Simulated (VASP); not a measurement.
# TiCo (Pm-3m) in VASP: further runs

Runs on TiCo. Level: PBE+D3(BJ). Tasks: single point.

All numbers are computed with VASP 6.6.1; they aren't measurements. Logs are shortened: lines on timing, memory, paths and dates and some standing lists are left out, and cuts for length are marked.

## (1) The cell of the first run

It takes space group Pm-3m (No. 221, cubic). Conventional cell: a = 2.986 Å, b = 2.986 Å, c = 2.986 Å, α = 90.00°, β = 90.00°, γ = 90.00°. Ti (site symmetry m-3m) has 8 Co at 2.59 Å and 6 Ti at 2.99 Å within 3.4 Å. Within 3.4 Å of Co (site symmetry m-3m) lie 8 Ti at 2.59 Å and 6 Co at 2.99 Å.

## (2) Single point, PBE+D3(BJ), non-collinear spin, typed start, spin-orbit coupling

INCAR

```
  ALGO = Normal
  EDIFF = 1E-6
  ENCUT = 600
  GGA = PE
  GGA_COMPAT = F
  ISIF = 2
  ISMEAR = -1
  IVDW = 12
  LASPH = T
  LCHARG = F
  LMAXMIX = 4
  LORBIT = 11
  LORBMOM = T
  LREAL = F
  LSORBIT = T
  LWAVE = F
  MAGMOM = 0 0 0 0 0 2.5
  NBANDS = 33
  NELM = 200
  PREC = Accurate
  SIGMA = 0.15
```

KPOINTS

```
k-points
0
Gamma
  5 5 5
```

POSCAR

```
TiCo
1.0
    2.9861100000      0.0000000000      0.0000000000
    0.0000000000      2.9861100000      0.0000000000
    0.0000000000      0.0000000000      2.9861100000
Ti Co
1 1
Direct
    0.0000000000      0.0000000000      0.0000000000
    0.5000000000      0.5000000000      0.5000000000
```

Potentials or basis: VASP PAW PBE potentials, release 64 (Ti_sv, Co).

Launch:

```
$ cat potpaw_PBE.64/Ti_sv/POTCAR potpaw_PBE.64/Co/POTCAR > POTCAR
$ mpirun -np 1 vasp_ncl > vasp.out
```

OUTCAR:

```text
EDIFF = 1E-6
   ENCUT = 600
   GGA = PE
   ISIF = 2
   ISMEAR = -1
   IVDW = 12
   LASPH = T
   LORBIT = 11
   LREAL = F
   LSORBIT = T
   NELM = 200
   PREC = Accurate
 IVDW          = 12

 ion  position               nearest neighbor table
   1  0.000  0.000  0.000-   2 2.59   2 2.59   2 2.59   2 2.59   2 2.59   2 2.59   2 2.59   2 2.59

   2  0.500  0.500  0.500-   1 2.59   1 2.59   1 2.59   1 2.59   1 2.59   1 2.59   1 2.59   1 2.59

  LATTYP: Found a simple cubic cell.
 ALAT       =     2.9861100000

  Lattice vectors:

 A1 = (   2.9861100000,   0.0000000000,   0.0000000000)
 A2 = (   0.0000000000,   2.9861100000,   0.0000000000)
 A3 = (   0.0000000000,   0.0000000000,   2.9861100000)

Analysis of symmetry for initial positions (statically):
=====================================================================
 Subroutine PRICEL returns:
 Original cell was already a primitive cell.

 Routine SETGRP: Setting up the symmetry group for a
 simple cubic supercell.

 Subroutine GETGRP returns: Found 48 space group operations
 (whereof 48 operations were pure point group operations)
 out of a pool of 48 trial point group operations.

The static configuration has the point symmetry O_h .

Analysis of symmetry for dynamics (positions and initial velocities):
=====================================================================
 Subroutine PRICEL returns:
 Original cell was already a primitive cell.

 Routine SETGRP: Setting up the symmetry group for a
 simple cubic supercell.

 Subroutine GETGRP returns: Found 48 space group operations
 (whereof 48 operations were pure point group operations)
 out of a pool of 48 trial point group operations.

The dynamic configuration has the point symmetry O_h .

Analysis of structural, dynamic, and magnetic symmetry:
=====================================================================
 Subroutine PRICEL returns:
 Original cell was already a primitive cell.

 Routine SETGRP: Setting up the symmetry group for a
 simple cubic supercell.

 Subroutine GETGRP returns: Found  8 space group operations
 (whereof  8 operations were pure point group operations)
 out of a pool of 48 trial point group operations.

The overall configuration has the point symmetry C_4h.

 Subroutine INISYM returns: Found  8 space group operations
[... 932 lines left out ...]
      0.00000      0.00000      0.00000         0.000000      0.000000      0.000000
      1.49306      1.49306      1.49306         0.000000      0.000000      0.000000
 -----------------------------------------------------------------------------------
    total drift:                                0.000000     -0.000000     -0.000000

  FREE ENERGIE OF THE ION-ELECTRON SYSTEM (eV)
  ---------------------------------------------------
  free  energy   TOTEN  =       -16.8348151706 eV

  energy  without entropy=      -16.6801586476  energy(sigma->0) =      -16.75748691

 orbital moment (x)

 # of ion     p       d       tot
 ----------------------------------------
  1         0.000   0.000   0.000
  2         0.000  -0.000  -0.000
 ----------------------------------------
            0.000  -0.000  -0.000

 orbital moment (y)

 # of ion     p       d       tot
 ----------------------------------------
  1        -0.000   0.000   0.000
  2        -0.000  -0.000  -0.000
 ----------------------------------------
           -0.000   0.000   0.000

 orbital moment (z)

 # of ion     p       d       tot
 ----------------------------------------
  1         0.000   0.005   0.005
  2         0.000   0.028   0.028
 ----------------------------------------
            0.000   0.033   0.033

 Spin-Orbit-Coupling matrix elements

 Ion:    1  E_soc:     -0.0116873
 l=   1
     0.0000000    -0.0017842    -0.0017848
    -0.0017842     0.0000000    -0.0017842
    -0.0017848    -0.0017842     0.0000000
 l=   2
     0.0000000    -0.0000364     0.0000000    -0.0000364    -0.0001261
    -0.0000364     0.0000000    -0.0000950    -0.0000382    -0.0000316
     0.0000000    -0.0000950     0.0000000    -0.0000950     0.0000000
    -0.0000364    -0.0000382    -0.0000950     0.0000000    -0.0000316
    -0.0001261    -0.0000316     0.0000000    -0.0000316     0.0000000
 l=   3
     0.0000000     0.0000000     0.0000000     0.0000000     0.0000000     0.0000000     0.0000000
     0.0000000     0.0000000     0.0000000     0.0000000     0.0000000     0.0000000     0.0000000
     0.0000000     0.0000000     0.0000000     0.0000000     0.0000000     0.0000000     0.0000000
     0.0000000     0.0000000     0.0000000     0.0000000     0.0000000     0.0000000     0.0000000
     0.0000000     0.0000000     0.0000000     0.0000000     0.0000000     0.0000000     0.0000000
     0.0000000     0.0000000     0.0000000     0.0000000     0.0000000     0.0000000     0.0000000
     0.0000000     0.0000000     0.0000000     0.0000000     0.0000000     0.0000000     0.0000000

 Ion:    2  E_soc:     -0.0161513
 l=   1
     0.0000000    -0.0002777    -0.0002751
    -0.0002777     0.0000000    -0.0002777
    -0.0002751    -0.0002777     0.0000000
 l=   2
     0.0000000    -0.0003415     0.0000000    -0.0003415    -0.0020742
    -0.0003415     0.0000000    -0.0015541    -0.0003431    -0.0005183
     0.0000000    -0.0015541     0.0000000    -0.0015541     0.0000000
    -0.0003415    -0.0003431    -0.0015541     0.0000000    -0.0005183
    -0.0020742    -0.0005183     0.0000000    -0.0005183     0.0000000
 l=   3
     0.0000000     0.0000000     0.0000000     0.0000000     0.0000000     0.0000000     0.0000000
     0.0000000     0.0000000     0.0000000     0.0000000     0.0000000     0.0000000     0.0000000
     0.0000000     0.0000000     0.0000000     0.0000000     0.0000000     0.0000000     0.0000000
     0.0000000     0.0000000     0.0000000     0.0000000     0.0000000     0.0000000     0.0000000
     0.0000000     0.0000000     0.0000000     0.0000000     0.0000000     0.0000000     0.0000000
     0.0000000     0.0000000     0.0000000     0.0000000     0.0000000     0.0000000     0.0000000
     0.0000000     0.0000000     0.0000000     0.0000000     0.0000000     0.0000000     0.0000000

 total charge

# of ion       s       p       d       tot
------------------------------------------
    1        2.246   6.179   1.861  10.286
    2        0.525   0.454   7.314   8.294
--------------------------------------------------
tot          2.772   6.633   9.175  18.580

 magnetization (x)

# of ion       s       p       d       tot
------------------------------------------
    1        0.000   0.000   0.000   0.000
    2        0.000   0.000   0.000   0.000
--------------------------------------------------
tot          0.000   0.000   0.000   0.000

 magnetization (y)

# of ion       s       p       d       tot
------------------------------------------
    1        0.000  -0.000   0.000   0.000
    2        0.000   0.000   0.000   0.000
--------------------------------------------------
tot          0.000  -0.000   0.000   0.000

 magnetization (z)

# of ion       s       p       d       tot
------------------------------------------
    1       -0.002  -0.011   0.012  -0.000
    2        0.022  -0.003   0.777   0.796
--------------------------------------------------
tot          0.020  -0.013   0.789   0.796
```

stdout:

```text
POSCAR found type information on POSCAR TiCo
 POSCAR found :  2 types and       2 ions
 scaLAPACK will be used
 LDA part: xc-table for (Slater+PW92), standard interpolation
 POSCAR, INCAR and KPOINTS ok, starting setup
 FFT: planning ... GRIDC
 FFT: planning ... GRID_SOFT
 FFT: planning ... GRID
 WAVECAR not read
 entering main loop
```

Wall time 72 s (1 thread of Intel Xeon 8481C, shared host); peak memory 0.23 GiB.

What came out:

| Item | Value |
| --- | --- |
| Free energy | -16.8348 eV |
| Pressure | -7.6 GPa |
| Net moment | 0.75 μB per cell |
| Valence electrons inside the program's atomic spheres | Ti 10.29; Co 8.29 |
| Dispersion energy per atom | -0.538 eV |

Moments on the atoms (μB; x, y, z):
```
Ti  0.00 0.00 0.00
Co  0.00 0.00 0.80
```

Caveat: the k points lie up to 0.42 Å⁻¹ apart; three body term missing.

## (3) Single point, PBE+D3(BJ), non-collinear spin, typed start, spin-orbit coupling

INCAR

```
SYSTEM = TiCo
PREC     = Accurate       ! precision mode
ENCUT    = 600            ! plane-wave cutoff, eV
EDIFF    = 1E-6           ! SCF threshold, eV
ISMEAR   = -1             ! smearing method
SIGMA    = 0.15           ! smearing width, eV
LREAL    = .False.        ! projectors in reciprocal space
LASPH    = .True.         ! aspherical terms in the spheres
NELM     = 200            ! most SCF steps
ALGO     = Normal         ! electronic algorithm
ISIF     = 2              ! what is computed and relaxed
LWAVE    = .False.        ! write WAVECAR
LCHARG   = .False.        ! write CHGCAR
MAGMOM   = 0 0 0 1.768 1.768 0 ! initial moments
LORBIT   = 11             ! projections on sites
LSORBIT  = .True.         ! spin-orbit coupling
GGA_COMPAT= .False.      
LORBMOM  = .True.       
LMAXMIX  = 4              ! l up to which the mixer works
GGA      = PE             ! functional
IVDW     = 12             ! dispersion correction
NBANDS   = 33             ! bands
```

KPOINTS

```
regular mesh
0
Gamma
  5 5 5
  0 0 0
```

POSCAR is that of step 2.

Potentials or basis: VASP PAW PBE potentials, release 64 (Ti_sv, Co).

Launch:

```
$ cat potpaw_PBE.64/Ti_sv/POTCAR potpaw_PBE.64/Co/POTCAR > POTCAR
$ mpirun -np 1 vasp_ncl > vasp.out
```

OUTCAR:

```text
SYSTEM = TiCo
   PREC = Accurate
   ENCUT = 600
   EDIFF = 1E-6
   ISMEAR = -1
   LREAL = .False.
   LASPH = .True.
   NELM = 200
   ISIF = 2
   LORBIT = 11
   LSORBIT = .True.
   GGA = PE
   IVDW = 12
 IVDW          = 12

 ion  position               nearest neighbor table
   1  0.000  0.000  0.000-   2 2.59   2 2.59   2 2.59   2 2.59   2 2.59   2 2.59   2 2.59   2 2.59

   2  0.500  0.500  0.500-   1 2.59   1 2.59   1 2.59   1 2.59   1 2.59   1 2.59   1 2.59   1 2.59

  LATTYP: Found a simple cubic cell.
 ALAT       =     2.9861100000

  Lattice vectors:

 A1 = (   2.9861100000,   0.0000000000,   0.0000000000)
 A2 = (   0.0000000000,   2.9861100000,   0.0000000000)
 A3 = (   0.0000000000,   0.0000000000,   2.9861100000)

[... 1158 lines left out ...]
     0.0000000     0.0000000     0.0000000     0.0000000     0.0000000     0.0000000     0.0000000
     0.0000000     0.0000000     0.0000000     0.0000000     0.0000000     0.0000000     0.0000000
     0.0000000     0.0000000     0.0000000     0.0000000     0.0000000     0.0000000     0.0000000
     0.0000000     0.0000000     0.0000000     0.0000000     0.0000000     0.0000000     0.0000000
     0.0000000     0.0000000     0.0000000     0.0000000     0.0000000     0.0000000     0.0000000
     0.0000000     0.0000000     0.0000000     0.0000000     0.0000000     0.0000000     0.0000000
     0.0000000     0.0000000     0.0000000     0.0000000     0.0000000     0.0000000     0.0000000

 total charge

# of ion       s       p       d       tot
------------------------------------------
    1        2.246   6.179   1.861  10.286
    2        0.525   0.454   7.314   8.294
--------------------------------------------------
tot          2.772   6.633   9.175  18.580

 magnetization (x)

# of ion       s       p       d       tot
------------------------------------------
    1       -0.001  -0.007   0.009  -0.000
    2        0.015  -0.002   0.549   0.563
--------------------------------------------------
tot          0.014  -0.009   0.558   0.563

 magnetization (y)

# of ion       s       p       d       tot
------------------------------------------
    1       -0.001  -0.007   0.009  -0.000
    2        0.015  -0.002   0.549   0.563
--------------------------------------------------
tot          0.014  -0.009   0.558   0.563

 magnetization (z)

# of ion       s       p       d       tot
------------------------------------------
    1        0.000   0.000   0.000   0.000
    2        0.000   0.000   0.000   0.000
--------------------------------------------------
tot          0.000   0.000   0.000   0.000
```

stdout:

```text
POSCAR found type information on POSCAR TiCo
 POSCAR found :  2 types and       2 ions
 scaLAPACK will be used
 LDA part: xc-table for (Slater+PW92), standard interpolation
 POSCAR, INCAR and KPOINTS ok, starting setup
 FFT: planning ... GRIDC
 FFT: planning ... GRID_SOFT
 FFT: planning ... GRID
 WAVECAR not read
 entering main loop
```

Run time: 2.4 min. Hardware: 1 thread of Intel Xeon 8481C, shared host; peak memory 0.25 GiB.

What came out:

```
Free energy                                           : -16.8348 eV
Pressure                                              : -7.6 GPa
Net moment                                            : 0.75 μB per cell
Valence electrons inside the program's atomic spheres : Ti 10.29; Co 8.29
Dispersion energy per atom                            : -0.538 eV
```

Moments on the atoms (μB; x, y, z):
```
Ti  0.00 0.00 0.00
Co  0.56 0.56 0.00
```

Caveat: the k points lie up to 0.42 Å⁻¹ apart; three body term missing.
